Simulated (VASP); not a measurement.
# Cr (Im-3m) in VASP: single point with PBE

Aim: the single point of Cr with PBE.

Everything below comes from runs of VASP 6.6.1. Logs are shortened: lines on timing, memory, paths and dates and some standing lists are left out, and cuts for length are marked.

### 1 The cell of the first run

It takes space group Im-3m (No. 229, cubic). Conventional cell: a = 2.646 Å, b = 2.646 Å, c = 2.646 Å, α = 90.00°, β = 90.00°, γ = 90.00°. Cr (site symmetry m-3m) has 14 Cr at 2.29 to 2.65 Å within 3.0 Å.

### 2 Single point, PBE

File INCAR:

```
  PREC = Accurate
  ENCUT = 520
  EDIFF = 1E-7
  ISMEAR = 0
  SIGMA = 0.1
  LREAL = F
  LASPH = T
  NELM = 100
  ALGO = Fast
  ISIF = 2
  LWAVE = F
  LCHARG = F
  GGA = PE
  NBANDS = 19
```

File KPOINTS:

```
Automatic mesh
0
Gamma
  38 38 38
```

File POSCAR:

```
Cr
1.0
    2.6459630246      0.0000000000      0.0000000000
    0.0000000000      2.6459630246      0.0000000000
    0.0000000000      0.0000000000      2.6459630246
Cr
2
Direct
    0.0000000000      0.0000000000      0.0000000000
    0.5000000000      0.5000000000      0.5000000000
```

Potentials or basis: VASP PAW PBE potentials, release 64 (Cr_pv).

On the command line:

```
$ cat potpaw_PBE.64/Cr_pv/POTCAR > POTCAR
$ mpirun -np 1 vasp_std > vasp.out
```

OUTCAR:

```text
PREC = Accurate
   ENCUT = 520
   EDIFF = 1E-7
   ISMEAR = 0
   LREAL = F
   LASPH = T
   NELM = 100
   ISIF = 2
   GGA = PE

 ion  position               nearest neighbor table
   1  0.000  0.000  0.000-   2 2.29   2 2.29   2 2.29   2 2.29   2 2.29   2 2.29   2 2.29   2 2.29

   2  0.500  0.500  0.500-   1 2.29   1 2.29   1 2.29   1 2.29   1 2.29   1 2.29   1 2.29   1 2.29

  LATTYP: Found a simple cubic cell.
 ALAT       =     2.6459630246

  Lattice vectors:

 A1 = (   2.6459630246,   0.0000000000,   0.0000000000)
 A2 = (   0.0000000000,   2.6459630246,   0.0000000000)
 A3 = (   0.0000000000,   0.0000000000,   2.6459630246)

Analysis of symmetry for initial positions (statically):
=====================================================================
 Subroutine PRICEL returns following result:

  LATTYP: Found a body centered cubic cell.
 ALAT       =     2.6459630246

  Lattice vectors:

 A1 = (   1.3229815123,   1.3229815123,  -1.3229815123)
 A2 = (  -1.3229815123,   1.3229815123,   1.3229815123)
 A3 = (   1.3229815123,  -1.3229815123,   1.3229815123)

   2 primitive cells build up your supercell.

 Routine SETGRP: Setting up the symmetry group for a
 simple cubic supercell.

 Subroutine GETGRP returns: Found 48 space group operations
 (whereof 48 operations were pure point group operations)
 out of a pool of 48 trial point group operations.

The static configuration has the point symmetry O_h .

Analysis of symmetry for dynamics (positions and initial velocities):
=====================================================================
 Subroutine PRICEL returns following result:

  LATTYP: Found a body centered cubic cell.
 ALAT       =     2.6459630246

  Lattice vectors:

 A1 = (   1.3229815123,   1.3229815123,  -1.3229815123)
 A2 = (  -1.3229815123,   1.3229815123,   1.3229815123)
 A3 = (   1.3229815123,  -1.3229815123,   1.3229815123)

   2 primitive cells build up your supercell.

 Routine SETGRP: Setting up the symmetry group for a
 simple cubic supercell.

 Subroutine GETGRP returns: Found 48 space group operations
 (whereof 48 operations were pure point group operations)
 out of a pool of 48 trial point group operations.

The dynamic configuration has the point symmetry O_h .

 Subroutine INISYM returns: Found 48 space group operations
 (whereof 48 operations are pure point group operations),
 and found     2 'primitive' translations

----------------------------------------------------------------------------------------

                                     Primitive cell

  volume of cell :       9.2624

  direct lattice vectors                    reciprocal lattice vectors
     1.322981512  1.322981512 -1.322981512     0.377934231  0.377934231  0.000000000
    -1.322981512  1.322981512  1.322981512    -0.000000000  0.377934231  0.377934231
     1.322981512 -1.322981512  1.322981512     0.377934231  0.000000000  0.377934231

  length of vectors
     2.291471197  2.291471197  2.291471197     0.534479715  0.534479715  0.534479715

  position of ions in fractional coordinates (direct lattice)
     0.000000000  0.000000000  0.000000000

  ion indices of the primitive-cell ions
   primitive index   ion index
                 1           1

----------------------------------------------------------------------------------------

 KPOINTS: Automatic mesh

Automatic generation of k-mesh.
 Grid dimensions read from file:
 generate k-points for:   38   38   38

 Generating k-lattice:

  Cartesian coordinates                     Fractional coordinates (reciprocal lattice)
     0.009945638  0.000000000  0.000000000     0.026315789  0.000000000  0.000000000
     0.000000000  0.009945638  0.000000000     0.000000000  0.026315789  0.000000000
     0.000000000  0.000000000  0.009945638     0.000000000  0.000000000  0.026315789

  Length of vectors
     0.009945638  0.009945638  0.009945638

  Shift w.r.t. Gamma in fractional coordinates (k-lattice)
     0.000000000  0.000000000  0.000000000

 Subroutine IBZKPT returns following result:
 ===========================================

 Found   1540 irreducible k-points:

 Following reciprocal coordinates:
            Coordinates               Weight
  0.000000  0.000000  0.000000      1.000000
  0.026316  0.000000  0.000000      6.000000
  0.052632  0.000000  0.000000      6.000000
  0.078947  0.000000  0.000000      6.000000
  0.105263  0.000000  0.000000      6.000000
  0.131579  0.000000  0.000000      6.000000
[... 16 lines left out ...]
  0.078947  0.026316  0.000000     24.000000
  0.105263  0.026316  0.000000     24.000000
 [... further k-points ...]
   k-points           NKPTS =   1540   k-points in BZ     NKDIM =   1540   number of bands    NBANDS=     19
   number of dos      NEDOS =    301   number of ions     NIONS =      2
   total plane-waves  NPLWV =   8000
   dimension x,y,z NGX =    20 NGY =   20 NGZ =   20
   dimension x,y,z NGXF=    40 NGYF=   40 NGZF=   40
   ions per type =               2
   NGX,Y,Z   is equivalent  to a cutoff of  12.57, 12.57, 12.57 a.u.
   NGXF,Y,Z  is equivalent  to a cutoff of  25.13, 25.13, 25.13 a.u.
 SYSTEM =  unknown system
   PREC   = accura    normal or accurate (medium, high low for compatibility)
   ISTART =      0    job   : 0-new  1-cont  2-samecut
   ICHARG =      2    charge: 1-file 2-atom 10-const
   ISPIN  =      1    spin polarized calculation?
   LNONCOLLINEAR =      F non collinear calculations
   LSORBIT =      F    spin-orbit coupling
   LASPH  =      T    aspherical Exc in radial PAW
   ENCUT  =  520.0 eV  38.22 Ry    6.18 a.u.   4.92  4.92  4.92*2*pi/ulx,y,z
   NELM   =    100;   NELMIN=  2; NELMDL= -5     # of ELM steps
   EDIFF  = 0.1E-06   stopping-criterion for ELM
   LREAL  =      F    real-space projection
   EDIFFG = 0.1E-05   stopping-criterion for IOM
   NSW    =      0    number of steps for IOM
   IBRION =     -1    ionic relax: 0-MD 1-quasi-New 2-CG
   NFREE  =      0    steps in history (QN), initial steepest desc. (CG)
   ISIF   =      2    stress and relaxation
   ISYM   =      2    0-nonsym 1-usesym 2-fastsym
   POTIM  = 0.5000    time-step for ionic-motion
   TEBEG  =    0.0;   TEEND  =   0.0 temperature during run
   PSTRESS=    0.0 pullay stress
   NELECT =      24.0000    total number of electrons
   NUPDOWN=      -1.0000    fix difference up-down
   EMIN   =  10.00;   EMAX   =-10.00  energy-range for DOS
   EFERMI =   0.00;   METHOD = LEGACY
   ISMEAR =     0;   SIGMA  =   0.10  broadening in eV -4-tet -1-fermi 0-gaus
   EFERMI_NEDOS =   21; number of points for ismear=-14 and -15
   IALGO  =     68    algorithm
   IMIX   =      4    mixing-type and parameters
     AMIX     =   0.40;   BMIX     =  1.00
     AMIX_MAG =   1.60;   BMIX_MAG =  1.00
  volume/ion in A,a.u.               =       9.26        62.51
  Fermi-wavevector in a.u.,A,eV,Ry     =   1.784685  3.372565 43.335904  3.185099
  Thomas-Fermi vector in A             =   2.848621
   LORBIT       =      0    0 simple, 1 ext, 2 COOP (PROOUT), +10 PAW based schemes
   GGA     = PE    functional components
   LHFCALC =     F    Hartree Fock is set to
   AEXX    =    0.0000 exact exchange contribution
   IVDW    =     0    specifies the selected vdW correction
   LEPSILON=     F    determine dielectric tensor
   LRPA    =     F    only Hartree local field effects (RPA)
 non-spin polarized calculation
 RMM-DIIS sequential band-by-band and
 Gauss-broadening in eV      SIGMA  =   0.10
  energy-cutoff  :      520.00
  volume of cell :       18.52
 maximum number of plane-waves:       516
 NGX is ok and might be reduce to    20
   NGX =  9   NGY =  9   NGZ =  9

 number of electron      24.0000033 magnetization

 Free energy of the ion-electron system (eV)
  ---------------------------------------------------
  ext. energy  EPLUGINS =         0.00000000
  ---------------------------------------------------
  free energy    TOTEN  =       -17.97933229 eV

  energy without entropy =      -17.97345680  energy(sigma->0) =      -17.97639454

 E-fermi :  14.5096     XC(G=0): -15.0059

 val. band max:       14.5089713916   @ k =   0.4211   0.0526   0.0526
 cond. band min:      14.5129548478   @ k =   0.4211   0.1316   0.1053
 fundamental gap:      0.0039834562
 Fermi energy:        14.5096186122

 k-point     1 :       0.0000    0.0000    0.0000
  band No.  band energies     occupation
      1     -29.0940      2.00000
      2     -29.0940      2.00000
      3     -29.0940      2.00000
      4     -27.8989      2.00000
      5     -27.8989      2.00000
      6     -27.8989      2.00000
[... 11 lines left out ...]
     18      21.7428      0.00000
     19      21.7445      0.00000

 k-point     2 :       0.0263    0.0000    0.0000
  band No.  band energies     occupation
      1     -29.0945      2.00000
      2     -29.0919      2.00000
      3     -29.0919      2.00000
      4     -27.9037      2.00000
      5     -27.9009      2.00000
      6     -27.9009      2.00000
[... 11 lines left out ...]
     18      21.7427      0.00000
     19      21.7445      0.00000

 k-point     3 :       0.0526    0.0000    0.0000
  band No.  band energies     occupation
      1     -29.0960      2.00000
      2     -29.0854      2.00000
      3     -29.0854      2.00000
      4     -27.9180      2.00000
      5     -27.9065      2.00000
      6     -27.9065      2.00000
[... 11 lines left out ...]
     18      21.7427      0.00000
     19      21.7445      0.00000

 k-point     4 :       0.0789    0.0000    0.0000
  band No.  band energies     occupation
      1     -29.0982      2.00000
      2     -29.0748      2.00000
      3     -29.0748      2.00000
      4     -27.9414      2.00000
      5     -27.9161      2.00000
      6     -27.9161      2.00000
[... 11 lines left out ...]
     18      21.7427      0.00000
     19      21.7445      0.00000

 k-point     5 :       0.1053    0.0000    0.0000
  band No.  band energies     occupation
      1     -29.1010      2.00000
      2     -29.0600      2.00000
      3     -29.0600      2.00000
      4     -27.9735      2.00000
      5     -27.9293      2.00000
      6     -27.9293      2.00000
[... 11 lines left out ...]
     18      21.7427      0.00000
     19      26.1972      0.00000

 k-point     6 :       0.1316    0.0000    0.0000
  band No.  band energies     occupation
      1     -29.1040      2.00000
      2     -29.0412      2.00000
      3     -29.0412      2.00000
      4     -28.0137      2.00000
      5     -27.9462      2.00000
      6     -27.9462      2.00000
[... 11 lines left out ...]
     18      21.7424      0.00000
     19      21.7445      0.00000

 k-point     7 :       0.1579    0.0000    0.0000
  band No.  band energies     occupation
      1     -29.1066      2.00000
      2     -29.0185      2.00000
      3     -29.0185      2.00000
      4     -28.0612      2.00000
      5     -27.9667      2.00000
      6     -27.9667      2.00000
[... 11 lines left out ...]
     18      21.7433      0.00000
     19      25.0868      0.00000

 k-point     8 :       0.1842    0.0000    0.0000
  band No.  band energies     occupation
      1     -29.1085      2.00000
      2     -28.9920      2.00000
      3     -28.9920      2.00000
      4     -28.1150      2.00000
      5     -27.9906      2.00000
      6     -27.9906      2.00000
[... 256 lines left out ...]
 k-point    20 :       0.5000    0.0000    0.0000
  band No.  band energies     occupation
      1     -28.8757      2.00000
      2     -28.8757      2.00000
      3     -28.4793      2.00000
      4     -28.4793      2.00000
      5     -28.4793      2.00000
      6     -28.4793      2.00000
[... 11 lines left out ...]
     18      18.0790      0.00000
     19      21.7446      0.00000

 k-point    21 :       0.0263    0.0263    0.0000
  band No.  band energies     occupation
      1     -29.0983      2.00000
      2     -29.0897      2.00000
      3     -29.0865      2.00000
      4     -27.9121      2.00000
      5     -27.9027      2.00000
      6     -27.8991      2.00000
[... 11 lines left out ...]
     18      21.7427      0.00000
     19      21.7445      0.00000

 k-point    22 :       0.0526    0.0263    0.0000
  band No.  band energies     occupation
      1     -29.1023      2.00000
      2     -29.0833      2.00000
      3     -29.0775      2.00000
      4     -27.9293      2.00000
      5     -27.9085      2.00000
      6     -27.9019      2.00000
[... 11 lines left out ...]
     18      21.7427      0.00000
     19      21.7445      0.00000

 k-point    23 :       0.0789    0.0263    0.0000
  band No.  band energies     occupation
      1     -29.1062      2.00000
      2     -29.0727      2.00000
      3     -29.0653      2.00000
      4     -27.9544      2.00000
      5     -27.9179      2.00000
      6     -27.9096      2.00000
[... 11 lines left out ...]
     18      21.7426      0.00000
     19      21.7445      0.00000

 k-point    24 :       0.1053    0.0263    0.0000
  band No.  band energies     occupation
      1     -29.1100      2.00000
      2     -29.0579      2.00000
      3     -29.0496      2.00000
      4     -27.9875      2.00000
      5     -27.9311      2.00000
      6     -27.9217      2.00000
[... 11 lines left out ...]
     18      21.7425      0.00000
     19      21.7445      0.00000

 [... further k-points ...]
[... 5 lines left out ...]
  --------------------------------------------------------------------------------------
  -------------------------------------------------------------------------------------
  Total       10.4070543     10.4070543     10.4070543      0.0000000     -0.0000000      0.0000000
  in kB      900.0923878    900.0923878    900.0923878      0.0000000     -0.0000000      0.0000000
  external PRESSURE =     900.0923878 kB  Pullay stress =       0.0000000 kB

 VOLUME and BASIS-vectors are now :
 -----------------------------------------------------------------------------
  energy-cutoff  :      520.00
  volume of cell :       18.52
      direct lattice vectors                 reciprocal lattice vectors
     2.645963025  0.000000000  0.000000000     0.377934231  0.000000000  0.000000000
     0.000000000  2.645963025  0.000000000     0.000000000  0.377934231  0.000000000
     0.000000000  0.000000000  2.645963025     0.000000000  0.000000000  0.377934231

 POSITION                                       TOTAL-FORCE (eV/Angst)
 -----------------------------------------------------------------------------------
      0.00000      0.00000      0.00000         0.000000      0.000000     -0.000000
      1.32298      1.32298      1.32298        -0.000000      0.000000      0.000000
 -----------------------------------------------------------------------------------
    total drift:                               -0.000000      0.000000     -0.000000

  FREE ENERGIE OF THE ION-ELECTRON SYSTEM (eV)
  ---------------------------------------------------
  free  energy   TOTEN  =       -17.9793322851 eV

  energy  without entropy=      -17.9734567963  energy(sigma->0) =      -17.97639454
```

Wall time 3.5 min (1 thread of Intel Xeon 6975P-C (Granite Rapids), shared host); peak memory 0.51 GiB.

Results:

```yaml
Free_energy: -17.9793 eV
Pressure: 90.0 GPa
Band_gap_on_the_k_mesh: zero (bands 12 and 13 overlap by 2.14 eV)
```

Caveat: the cell stands under pressure; the run has no spin polarisation.
